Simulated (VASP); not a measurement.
# GaP (F-43m) in VASP: single point with HSE06

Aim: the single point of GaP with HSE06.

Program: VASP 6.6.1. These are calculated values, not measurements. Logs are shortened: lines on timing, memory, paths and dates and some standing lists are left out, and cuts for length are marked.

## (1) The cell of the first run

Symmetry: F-43m, No. 216, cubic system. The conventional cell has a = 5.451 Å, b = 5.451 Å, c = 5.451 Å, α = 90.00°, β = 90.00°, γ = 90.00°. Within 3.1 Å of Ga (site symmetry -43m) lie 4 P at 2.36 Å. Within 3.1 Å of P (site symmetry -43m) lie 4 Ga at 2.36 Å.

## (2) Single point, HSE06

POSCAR reads:

```
GaP
1.0
    0.0000000000      2.7252500000      2.7252500000
    2.7252500000      0.0000000000      2.7252500000
    2.7252500000      2.7252500000      0.0000000000
Ga P
1 1
Direct
    0.0000000000      0.0000000000      0.0000000000
    0.2500000000      0.2500000000      0.2500000000
```

INCAR.step1 reads:

```
  PREC = Accurate
  ENCUT = 400
  EDIFF = 1E-5
  ISMEAR = 0
  SIGMA = 0.01
  LREAL = F
  LASPH = T
  NELM = 120
  ALGO = Normal
  ISIF = 2
  LWAVE = T
  LCHARG = F
  NBANDS = 16
  GGA = PE
  GGA_COMPAT = F
```

INCAR.step2 reads:

```
  PREC = Accurate
  ENCUT = 400
  EDIFF = 1E-6
  ISMEAR = 0
  SIGMA = 0.01
  LREAL = F
  LASPH = T
  NELM = 120
  ALGO = Normal
  ISIF = 2
  LWAVE = F
  LCHARG = F
  GGA = PE
  LHFCALC = T
  HFSCREEN = 0.2079
  PRECFOCK = Normal
  NBANDS = 16
  ISTART = 1
  GGA_COMPAT = F
```

KPOINTS reads:

```
Automatic mesh
0
Gamma
  3 3 3
```

Potentials or basis: VASP PAW PBE potentials, release 64 (Ga_d, P).

Run with:

```sh
$ cat potpaw_PBE.64/Ga_d/POTCAR potpaw_PBE.64/P/POTCAR > POTCAR
$ cp INCAR.step1 INCAR
$ mpirun -np 1 vasp_std > vasp.out
$ cp INCAR.step2 INCAR
$ mpirun -np 1 vasp_std > vasp.out
```

OUTCAR:

```text
PREC = Accurate
   ENCUT = 400
   EDIFF = 1E-6
   ISMEAR = 0
   LREAL = F
   LASPH = T
   NELM = 120
   ISIF = 2
   GGA = PE
   LHFCALC = T
   HFSCREEN = 0.2079
   PRECFOCK = Normal
   ISTART = 1

 ion  position               nearest neighbor table
   1  0.000  0.000  0.000-   2 2.36   2 2.36   2 2.36   2 2.36
   2  0.250  0.250  0.250-   1 2.36   1 2.36   1 2.36   1 2.36

  LATTYP: Found a face centered cubic cell.
 ALAT       =     5.4505000000

  Lattice vectors:

 A1 = (   0.0000000000,   2.7252500000,   2.7252500000)
 A2 = (   2.7252500000,   0.0000000000,   2.7252500000)
 A3 = (   2.7252500000,   2.7252500000,   0.0000000000)

Analysis of symmetry for initial positions (statically):
=====================================================================
 Subroutine PRICEL returns:
 Original cell was already a primitive cell.

 Routine SETGRP: Setting up the symmetry group for a
 face centered cubic supercell.

 Subroutine GETGRP returns: Found 24 space group operations
 (whereof 24 operations were pure point group operations)
 out of a pool of 48 trial point group operations.

The static configuration has the point symmetry T_d .

Analysis of symmetry for dynamics (positions and initial velocities):
=====================================================================
 Subroutine PRICEL returns:
 Original cell was already a primitive cell.

 Routine SETGRP: Setting up the symmetry group for a
 face centered cubic supercell.

 Subroutine GETGRP returns: Found 24 space group operations
 (whereof 24 operations were pure point group operations)
 out of a pool of 48 trial point group operations.

The dynamic configuration has the point symmetry T_d .

 Subroutine INISYM returns: Found 24 space group operations
 (whereof 24 operations are pure point group operations),
 and found     1 'primitive' translations

----------------------------------------------------------------------------------------

                                     Primitive cell

  volume of cell :      40.4808

  direct lattice vectors                    reciprocal lattice vectors
     0.000000000  2.725250000  2.725250000    -0.183469406  0.183469406  0.183469406
     2.725250000  0.000000000  2.725250000     0.183469406 -0.183469406  0.183469406
     2.725250000  2.725250000  0.000000000     0.183469406  0.183469406 -0.183469406

  length of vectors
     3.854085511  3.854085511  3.854085511     0.317778334  0.317778334  0.317778334

  position of ions in fractional coordinates (direct lattice)
     0.000000000  0.000000000  0.000000000
     0.250000000  0.250000000  0.250000000

  ion indices of the primitive-cell ions
   primitive index   ion index
                 1           1
                 2           2

----------------------------------------------------------------------------------------

 KPOINTS: Automatic mesh

Automatic generation of k-mesh.
 Grid dimensions read from file:
 generate k-points for:    3    3    3

 Generating k-lattice:

  Cartesian coordinates                     Fractional coordinates (reciprocal lattice)
    -0.061156469  0.061156469  0.061156469     0.333333333  0.000000000  0.000000000
     0.061156469 -0.061156469  0.061156469     0.000000000  0.333333333  0.000000000
     0.061156469  0.061156469 -0.061156469     0.000000000  0.000000000  0.333333333

  Length of vectors
     0.105926111  0.105926111  0.105926111

  Shift w.r.t. Gamma in fractional coordinates (k-lattice)
     0.000000000  0.000000000  0.000000000

 Subroutine IBZKPT returns following result:
 ===========================================

 Found      4 irreducible k-points:

 Following reciprocal coordinates:
            Coordinates               Weight
  0.000000  0.000000  0.000000      1.000000
  0.333333  0.000000  0.000000      8.000000
  0.333333  0.333333  0.000000      6.000000
 -0.333333  0.333333  0.000000     12.000000
   k-points           NKPTS =      4   k-points in BZ     NKDIM =     27   number of bands    NBANDS=     16
   number of dos      NEDOS =    301   number of ions     NIONS =      2
   total plane-waves  NPLWV =  21952
   dimension x,y,z NGX =    28 NGY =   28 NGZ =   28
   dimension x,y,z NGXF=    56 NGYF=   56 NGZF=   56
   ions per type =               1   1
   NGX,Y,Z   is equivalent  to a cutoff of  12.08, 12.08, 12.08 a.u.
   NGXF,Y,Z  is equivalent  to a cutoff of  24.16, 24.16, 24.16 a.u.
 SYSTEM =  unknown system
   PREC   = accura    normal or accurate (medium, high low for compatibility)
   ISTART =      1    job   : 0-new  1-cont  2-samecut
   ICHARG =      0    charge: 1-file 2-atom 10-const
   ISPIN  =      1    spin polarized calculation?
   LNONCOLLINEAR =      F non collinear calculations
   LSORBIT =      F    spin-orbit coupling
   LASPH  =      T    aspherical Exc in radial PAW
   ENCUT  =  400.0 eV  29.40 Ry    5.42 a.u.   6.29  6.29  6.29*2*pi/ulx,y,z
   NELM   =    120;   NELMIN=  2; NELMDL=  0     # of ELM steps
   EDIFF  = 0.1E-05   stopping-criterion for ELM
   LREAL  =      F    real-space projection
   EDIFFG = 0.1E-04   stopping-criterion for IOM
   NSW    =      0    number of steps for IOM
   IBRION =     -1    ionic relax: 0-MD 1-quasi-New 2-CG
   NFREE  =      0    steps in history (QN), initial steepest desc. (CG)
   ISIF   =      2    stress and relaxation
   ISYM   =      3    0-nonsym 1-usesym 2-fastsym
   POTIM  = 0.5000    time-step for ionic-motion
   TEBEG  =    0.0;   TEEND  =   0.0 temperature during run
   PSTRESS=    0.0 pullay stress
   NELECT =      18.0000    total number of electrons
   NUPDOWN=      -1.0000    fix difference up-down
   EMIN   =  10.00;   EMAX   =-10.00  energy-range for DOS
   EFERMI =   0.00;   METHOD = LEGACY
   ISMEAR =     0;   SIGMA  =   0.01  broadening in eV -4-tet -1-fermi 0-gaus
   EFERMI_NEDOS =   21; number of points for ismear=-14 and -15
   IALGO  =     38    algorithm
   IMIX   =      1    mixing-type and parameters
     AMIX     =   0.40;   BMIX     =  1.00
     AMIX_MAG =   1.60;   BMIX_MAG =  1.00
  volume/ion in A,a.u.               =      20.24       136.59
  Fermi-wavevector in a.u.,A,eV,Ry     =   1.249538  2.361284 21.243377  1.561344
  Thomas-Fermi vector in A             =   2.383574
   LORBIT       =      0    0 simple, 1 ext, 2 COOP (PROOUT), +10 PAW based schemes
   GGA     = PE    functional components
   LHFCALC =     T    Hartree Fock is set to
   PRECFOCK=normal    Normal, Fast or Accurate (Low or Medium for compatibility)
   ENCUT4O =  -1.0   cutoff for four orbital integrals eV
   NKREDX  =     1    reduce k-point grid by
   NKREDY  =     1    reduce k-point grid by
   NKREDZ  =     1    reduce k-point grid by
   AEXX    =    0.2500 exact exchange contribution
   HFSCREEN=    0.2079 screening length (either q_TF or 0.3 A-1)
   HFSCREENC=   0.2079 screening length for correlation (either q_TF or 0.3 A-1)
   ENCUTFOCK=  -1.0 apply spherical cutoff to Coloumb kernel
   IVDW    =     0    specifies the selected vdW correction
   LEPSILON=     F    determine dielectric tensor
   LRPA    =     F    only Hartree local field effects (RPA)
 non-spin polarized calculation
 Gauss-broadening in eV      SIGMA  =   0.01
  energy-cutoff  :      400.00
  volume of cell :       40.48
 maximum number of plane-waves:       751
 NGX is ok and might be reduce to    28

 number of electron      18.0000016 magnetization

 Free energy of the ion-electron system (eV)
  ---------------------------------------------------
  ext. energy  EPLUGINS =         0.00000000
  ---------------------------------------------------
  free energy    TOTEN  =       -10.33366335 eV

  energy without entropy =      -10.33366335  energy(sigma->0) =      -10.33366335

 E-fermi :   4.3797     XC(G=0):  -8.1065

 val. band max:        4.2555619030   @ k =   0.0000   0.0000   0.0000
 cond. band min:       6.7820584081   @ k =   0.3333   0.3333   0.0000
 fundamental gap:      2.5264965051
 Fermi energy:         4.3796645952

 k-point     1 :       0.0000    0.0000    0.0000
  band No.  band energies     occupation
      1     -12.8375      2.00000
      2     -12.8375      2.00000
      3     -12.8375      2.00000
      4     -12.7363      2.00000
      5     -12.7363      2.00000
      6      -9.4583      2.00000
[... 8 lines left out ...]
     15      15.1724      0.00000
     16      15.1724      0.00000

 k-point     2 :       0.3333    0.0000    0.0000
  band No.  band energies     occupation
      1     -12.8786      2.00000
      2     -12.8185      2.00000
      3     -12.8185      2.00000
      4     -12.7340      2.00000
      5     -12.7339      2.00000
      6      -8.0519      2.00000
[... 8 lines left out ...]
     15      15.0269      0.00000
     16      15.0421      0.00000

 k-point     3 :       0.3333    0.3333    0.0000
  band No.  band energies     occupation
      1     -12.9071      2.00000
      2     -12.7935      2.00000
      3     -12.7935      2.00000
      4     -12.7580      2.00000
      5     -12.7221      2.00000
      6      -7.5412      2.00000
[... 8 lines left out ...]
     15      16.9214      0.00000
     16      20.0404      0.00000

 k-point     4 :      -0.3333    0.3333    0.0000
  band No.  band energies     occupation
      1     -12.9034      2.00000
      2     -12.8012      2.00000
      3     -12.7924      2.00000
      4     -12.7463      2.00000
      5     -12.7304      2.00000
      6      -6.4990      2.00000
[... 8 lines left out ...]
     15      14.9388      0.00000
     16      20.6214      0.00000

------------------------ aborting loop because EDIFF is reached ----------------------------------------

  FORCE on cell =-STRESS in cart. coord.  units (eV):
  Direction    XX          YY          ZZ          XY          YZ          ZX
  --------------------------------------------------------------------------------------
  -------------------------------------------------------------------------------------
  Total        0.4627551      0.4627551      0.4627551      0.0000000      0.0000000      0.0000000
  in kB       18.3152456     18.3152456     18.3152456      0.0000000      0.0000000      0.0000000
  external PRESSURE =      18.3152456 kB  Pullay stress =       0.0000000 kB

 VOLUME and BASIS-vectors are now :
 -----------------------------------------------------------------------------
  energy-cutoff  :      400.00
  volume of cell :       40.48
      direct lattice vectors                 reciprocal lattice vectors
     0.000000000  2.725250000  2.725250000    -0.183469406  0.183469406  0.183469406
     2.725250000  0.000000000  2.725250000     0.183469406 -0.183469406  0.183469406
     2.725250000  2.725250000  0.000000000     0.183469406  0.183469406 -0.183469406

 POSITION                                       TOTAL-FORCE (eV/Angst)
 -----------------------------------------------------------------------------------
      0.00000      0.00000      0.00000         0.000000      0.000000      0.000000
      1.36262      1.36262      1.36262        -0.000000     -0.000000     -0.000000
 -----------------------------------------------------------------------------------
    total drift:                                0.000107      0.000097      0.000050

  FREE ENERGIE OF THE ION-ELECTRON SYSTEM (eV)
  ---------------------------------------------------
  free  energy   TOTEN  =       -10.3336633480 eV

  energy  without entropy=      -10.3336633480  energy(sigma->0) =      -10.33366335
```

Wall time 2 min (1 thread of Intel Xeon 8481C, shared host); peak memory 0.25 GiB.

Results:

```
Free energy            : -10.3337 eV
Pressure               : 1.8 GPa
Band gap on the k mesh : 2.53 eV (least direct gap 2.92 eV)
```

Levels at points of the mesh, in eV from the valence-band top:
```
           k point  band 7  band 8  band 9  band 10  band 11  band 12
(0.00, 0.00, 0.00)    0.00    0.00    0.00     2.92     4.79     4.79
```

Caveat: the k points lie up to 0.67 Å⁻¹ apart; the PAW data sets were made with another functional, which shifts forces and pressure a little; an odd mesh through Γ misses points on the zone boundary, where band edges can lie.
